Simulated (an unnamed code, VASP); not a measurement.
# One calculation of AgAu, two programs

```
CELL_PARAMETERS angstrom
2.91800 0.00000 0.00000
0.00000 2.91800 0.00000
0.00000 0.00000 4.18952
ATOMIC_POSITIONS crystal
Ag 0.00000 0.00000 0.00000
Au 0.50000 0.50000 0.50000
```

Alike in both runs: functional LDA; k mesh 5 × 5 × 4; occupations fermi-dirac, width 0.05 eV; no spin polarisation.

```csv
,VASP,unnamed code
version,VASP 6.6.1,unnamed code
potentials or method,"VASP PAW LDA potentials, release 64 (Ag, Au)",unnamed-code PAW
plane-wave cutoff (eV),500,420
valence electrons in the cell,22,38
task,single point,band structure
```

|  | VASP | unnamed code | unnamed code less VASP |
| --- | --- | --- | --- |
| gap on the k mesh at the Fermi level (eV) | none | none | - |
| pressure (GPa) | -12.2 | -12.5 | -0.26 |
| traceless stress, the component that is largest in VASP (GPa) | -1.59 | -1.56 | +0.028 |

LDA's correlation is that of Perdew and Zunger in VASP and of Perdew and Wang (1992) in the unnamed code. A gap of «none» marks a metal or a gap that the smearing closes. VASP's potentials hold 22 valence electrons a cell and the unnamed code's 38, so a difference there can come from the potentials and not from the codes.

The k mesh is coarse, so the values compare programs but aren't converged. Neither program's run includes spin-orbit coupling.

Run times:

- unnamed code: 2.3 s of wall time on 2 threads of an Arm Neoverse V1, started by `dft run input.yaml --threads 2 --pin off --max-ram 5632MiB --backend cpu --events-out ev --progress --plain --runs-dir out`.

Each time is that of a single run on a shared host, so it is rough. A run may also have computed things that aren't shown. The unnamed code was a development build.
